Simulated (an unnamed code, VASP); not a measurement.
In2SbAs: VASP beside the unnamed code

File POSCAR:

```
In2SbAs
1.0
    4.5703311121      0.0000000000      0.0000000000
    0.0000000000      4.5703311121      0.0000000000
    0.0000000000      0.0000000000      6.4573317783
As In Sb
1 2 1
Direct
    0.0000000000      0.0000000000      0.0000000000
    0.0000000000      0.5000000000      0.7668656601
    0.5000000000      0.0000000000      0.2331343399
    0.5000000000      0.5000000000      0.5000000000
```

The input INCAR.step1:

```
SYSTEM = In2SbAs
PREC     = Accurate       ! precision mode
ENCUT    = 520            ! plane-wave cutoff, eV
ISMEAR   = -1             ! smearing method
SIGMA    = 0.02           ! smearing width, eV
LREAL    = .False.        ! projectors in reciprocal space
LASPH    = .True.         ! aspherical terms in the spheres
NELM     = 60             ! most SCF steps
NBANDS   = 26             ! bands
GGA      = PE             ! functional
ALGO     = Normal         ! electronic algorithm
EDIFF    = 1E-4           ! SCF threshold, eV
LWAVE    = .True.         ! write WAVECAR
LCHARG   = .False.        ! write CHGCAR
```

The input INCAR.step2:

```
SYSTEM = In2SbAs
PREC     = Accurate       ! precision mode
ENCUT    = 520            ! plane-wave cutoff, eV
EDIFF    = 1E-6           ! SCF threshold, eV
ISMEAR   = -1             ! smearing method
SIGMA    = 0.02           ! smearing width, eV
LREAL    = .False.        ! projectors in reciprocal space
LASPH    = .True.         ! aspherical terms in the spheres
NELM     = 60             ! most SCF steps
ALGO     = Normal         ! electronic algorithm
ISIF     = 2              ! what is computed and relaxed
LWAVE    = .False.        ! write WAVECAR
LCHARG   = .False.        ! write CHGCAR
METAGGA  = R2SCAN         ! meta-GGA
LMIXTAU  = .True.       
NBANDS   = 26             ! bands
ISTART   = 1
```

The input KPOINTS:

```
Automatic mesh
0
Gamma
  6 6 4
  0 0 0
```

Input for the unnamed code:

```yaml
crystal:
  lattice:
    - [4.5703311121, 0.0, 0.0]
    - [0.0, 4.5703311121, 0.0]
    - [0.0, 0.0, 6.4573317783]
  atoms:
    - { symbol: As, position: [0.0, 0.0, 0.0] }
    - { symbol: In, position: [0.0, 0.5, 0.7668656601] }
    - { symbol: Sb, position: [0.5, 0.5, 0.5] }
    - { symbol: In, position: [0.5, 0.0, 0.2331343399] }
kpoints:
  mp_grid: { grid: [6, 6, 4] }
hamiltonian:
  xc: r2scan
scf:
  occupations: { method: fermi_dirac, width: 0.02 }
  n_extra_bands: 5
output:
  forces: true
  stress: true
  eigenvalues: true
```

Alike in both runs: task single point; functional r2SCAN; k mesh 6 × 6 × 4; occupations fermi-dirac, width 0.02 eV; no spin polarisation.

```csv
,VASP,unnamed code
version,VASP 6.6.1,unnamed code
potentials or method,"VASP PAW PBE potentials, release 64 (As, In_d, Sb)","plane waves, PAW"
plane-wave cutoff (eV),520,500
valence electrons in the cell,36,56
```

|  | VASP | unnamed code | unnamed code less VASP |
| --- | --- | --- | --- |
| pressure (GPa) | -2.5 | -2.5 | -0.01 |
| rms of the force components (eV/Å) | 0.013 | 0.014 | +0.0007 |

VASP's potentials were made for PBE, not for r2SCAN. The functional is the same, so the differences come from potentials, cutoffs and numerics. VASP's potentials hold 36 valence electrons a cell and the unnamed code's 56, so a difference there can come from the potentials and not from the codes.

Neither program's run includes spin-orbit coupling.

How long it took:

|  | VASP | unnamed code |
| --- | --- | --- |
| wall time | not given | 29 s |
| run on | 1 core | 2 threads |
| processor | Intel Xeon 6975P-C (Granite Rapids) | Arm Neoverse N1 |
| launch command | `mpirun -np 1 vasp_std > vasp.out` | `dft run input.yaml --threads 2 --pin off --max-ram 2764MiB --backend cpu --events-out ev --progress --plain --runs-dir out` |

Each time is that of a single run on a host shared with other jobs, which can slow it. A run may also have computed things that aren't shown. The unnamed code was a development build. These times show the scale of the cost.
